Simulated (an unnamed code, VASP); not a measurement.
**Pt in VASP and in the unnamed code**

INCAR

```
PREC     = Accurate       # precision mode
ENCUT    = 520            # plane-wave cutoff, eV
EDIFF    = 1E-6           # SCF threshold, eV
ISMEAR   = 0              # smearing method
SIGMA    = 0.15           # smearing width, eV
LREAL    = False          # projectors in reciprocal space
LASPH    = True           # aspherical terms in the spheres
NELM     = 100            # most SCF steps
ALGO     = Fast           # electronic algorithm
ISIF     = 2              # what is computed and relaxed
LWAVE    = False          # write WAVECAR
LCHARG   = True           # write CHGCAR
GGA      = PS             # functional
LELF     = True           # ELF
LVHAR    = True         
NBANDS   = 17             # bands
```

KPOINTS

```
regular mesh
0
Gamma
  18 18 10
```

Contents of POSCAR:

```
Pt
1.0
    2.7330589596      0.0000000000      0.0000000000
   -1.3665294798      2.4147146202      0.0000000000
    0.0000000000      0.0000000000      4.7921340000
Pt
2
Direct
    0.6666666667      0.3333333333      0.7500000000
    0.3333333333      0.6666666667      0.2500000000
```

Input for the unnamed code:

```yaml
crystal:
  lattice:
    - [2.7330589596, 0.0, 0.0]
    - [-1.3665294798, 2.4147146202, 0.0]
    - [0.0, 0.0, 4.792134]
  atoms:
    - { symbol: Pt, position: [0.6666666667, 0.3333333333, 0.75] }
    - { symbol: Pt, position: [0.3333333333, 0.6666666667, 0.25] }
basis:
  ecutwfc: 420
kpoints:
  mp_grid: { grid: [18, 18, 10] }
hamiltonian:
  xc: pbesol
scf:
  occupations: { method: gaussian, width: 0.15 }
output:
  forces: true
  stress: true
  eigenvalues: true
```

Change from the starting cell: strain -0.0100 x Voigt [1, -1, 0, 0, 0, 0], atoms carried along.

Alike in both runs: task single point; functional PBEsol; k mesh 18 × 18 × 10; occupations gaussian, width 0.15 eV; no spin polarisation.

```csv
,VASP,unnamed code
version,VASP 6.6.1,unnamed code
potentials or method,"VASP PAW PBE potentials, release 64 (Pt)","scalar-relativistic, plane waves, PAW"
plane-wave cutoff (eV),520,420
valence electrons in the cell,20,36
```

The unnamed code gave:

- gap on the k mesh at the Fermi level (eV): none
- pressure (GPa): -10.7
- traceless stress, the component that is largest in VASP (GPa): 2.28

What did VASP give for the same quantities?

gap on the k mesh at the Fermi level (eV): none; pressure (GPa): -11.1; traceless stress, the component that is largest in VASP (GPa): 2.32.

VASP's potentials were made for PBE, not for PBEsol. A gap of «none» marks a metal or a gap that the smearing closes. VASP's potentials hold 20 valence electrons a cell and the unnamed code's 36, so a difference there can come from the potentials and not from the codes.

Neither program's run includes spin-orbit coupling.

Time and hardware:

- unnamed code: 30 s of wall time on 1 thread of an Intel Xeon at 2.5 GHz (Skylake/Cascade Lake), started by `dft run input.yaml --threads 1 --pin off --max-ram 2560MiB --backend cpu --events-out ev --progress --plain --runs-dir out`.

Each time is that of a single run on a host shared with other jobs, which can slow it. A time includes anything else that the run computed. The unnamed code was a development build. These times show the scale of the cost.
